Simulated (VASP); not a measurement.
Input of a VASP 6.6.1 run:

INCAR

```
SYSTEM = Al2W3
PREC = Accurate ; ENCUT = 500
EDIFF = 1E-6 ; ISMEAR = 0
SIGMA = 0.2 ; LREAL = .FALSE.
LASPH = .TRUE. ; NELM = 120
ALGO = Normal ; ISIF = 2
LWAVE = .FALSE. ; LCHARG = .FALSE.
GGA = PE ; NBANDS = 59
GGA_COMPAT = .FALSE.
```

File KPOINTS:

```
regular mesh
0
G
  3 3 3
  0 0 0
```

Contents of POSCAR:

```
Al2W3
1.0
    0.0000000000      4.5401878366      4.5401878366
    4.5401878366      0.0000000000      4.5401878366
    4.5401878366      4.5401878366      0.0000000000
Al W
4 6
Direct
    0.0000000000      0.0000000000      0.0000000000
    0.2500000000      0.2500000000      0.2500000000
    0.7500000000      0.7500000000      0.7500000000
    0.5000000000      0.5000000000      0.5000000000
    0.2500072517      0.7499927483      0.7499927483
    0.7499927483      0.2500072517      0.2500072517
    0.7499927483      0.2500072517      0.7499927483
    0.2500072517      0.7499927483      0.2500072517
    0.7499927483      0.7499927483      0.2500072517
    0.2500072517      0.2500072517      0.7499927483
```

Potentials or basis: VASP PAW PBE potentials, release 64 (Al, W_sv).

The run is started by

```console
$ cat potpaw_PBE.64/Al/POTCAR potpaw_PBE.64/W_sv/POTCAR > POTCAR
$ mpirun -np 1 vasp_std > vasp.out
```

Question: What does it give for the pressure?

Answer: 0.1 GPa.

Question: Estimate the band gap on the k mesh.

Answer: Zero (bands 48 and 49 overlap by 0.21 eV).

Caveat: the k points lie up to 0.40 Å⁻¹ apart; spin-orbit coupling is left out, which moves the levels of the heavy elements.

The PBE single point behind this (10 atoms in its input) took 75 s (wall time) on one MPI rank of Intel Xeon 8481C. The host was shared with other jobs, which can slow a run.
